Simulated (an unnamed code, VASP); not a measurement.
One calculation of Al3Cu, two programs

INCAR

```
SYSTEM = Al3Cu
  PREC = Accurate
  ENCUT = 600
  EDIFF = 1E-6
  ISMEAR = 0
  SIGMA = 0.1
  LREAL = .False.
  LASPH = .True.
  NELM = 60
  ALGO = Fast
  ISIF = 3
  LWAVE = .False.
  LCHARG = .False.
  GGA = PS
  IBRION = 2
  NSW = 100
  EDIFFG = -0.005
```

KPOINTS

```
Automatic mesh
0
Gamma
  16 16 6
  0 0 0
```

The input POSCAR:

```
Al3Cu
1.0
    2.7784054294      0.0000000000      0.0000000000
    0.0000000000      2.7784054294      0.0000000000
    0.0000000000      0.0000000000      7.5134034100
Al Cu
3 1
Direct
    0.0000000000      0.0000000000      0.5000000000
    0.5000000000      0.5000000000      0.2261155100
    0.5000000000      0.5000000000      0.7738844900
    0.0000000000      0.0000000000      0.0000000000
```

Input for the unnamed code:

```yaml
crystal:
  lattice:
    - [2.7784054294, 0.0, 0.0]
    - [0.0, 2.7784054294, 0.0]
    - [0.0, 0.0, 7.51340341]
  atoms:
    - { symbol: Al, position: [0.0, 0.0, 0.5] }
    - { symbol: Al, position: [0.5, 0.5, 0.22611551] }
    - { symbol: Al, position: [0.5, 0.5, 0.77388449] }
    - { symbol: Cu, position: [0.0, 0.0, 0.0] }
basis:
  ecutwfc: 420
kpoints:
  mp_grid: { grid: [16, 16, 6] }
hamiltonian:
  xc: pbesol
scf:
  occupations: { method: gaussian, width: 0.1 }
output:
  forces: true
  stress: true
  eigenvalues: true
relax:
  adjacent_minimum: "off"
  f_tol: 0.005
  max_steps: 80
  cell: { stress_tol: 0.05 }
```

Alike in both runs: task relaxation of cell and atoms; functional PBEsol; k mesh 16 × 16 × 6; occupations gaussian, width 0.1 eV; no spin polarisation.

```csv
,VASP,unnamed code
version,VASP 6.6.1,unnamed code
potentials or method,"VASP PAW PBE potentials, release 64 (Al, Cu)","scalar-relativistic, plane waves, PAW"
plane-wave cutoff (eV),600,420
valence electrons in the cell,20,28
```

```tsv
	VASP	unnamed code	unnamed code less VASP
gap on the k mesh at the Fermi level, each at its own relaxed structure (eV)	none	none	-
relaxed volume (Å³/atom)	14.71	14.69	-0.027
relaxed length of the cell vector where the two differ most in proportion (Å)	7.608	7.603	-0.0050
```

VASP's potentials were made for PBE, not for PBEsol. A gap of «none» marks a metal or a gap that the smearing closes. VASP's potentials hold 20 valence electrons a cell and the unnamed code's 28, so a difference there can come from the potentials and not from the codes.

Cost of the runs:

- unnamed code: 37 s of wall time on 1 thread of an Arm Neoverse V2, started by `dft run input.yaml --threads 1 --pin off --max-ram 3072MiB --backend cpu --events-out ev --progress --plain --runs-dir out`.

Each run was timed once on a shared host, so it is rough. The unnamed code's time covers its whole relaxation, of 4 steps. The unnamed code was a development build.
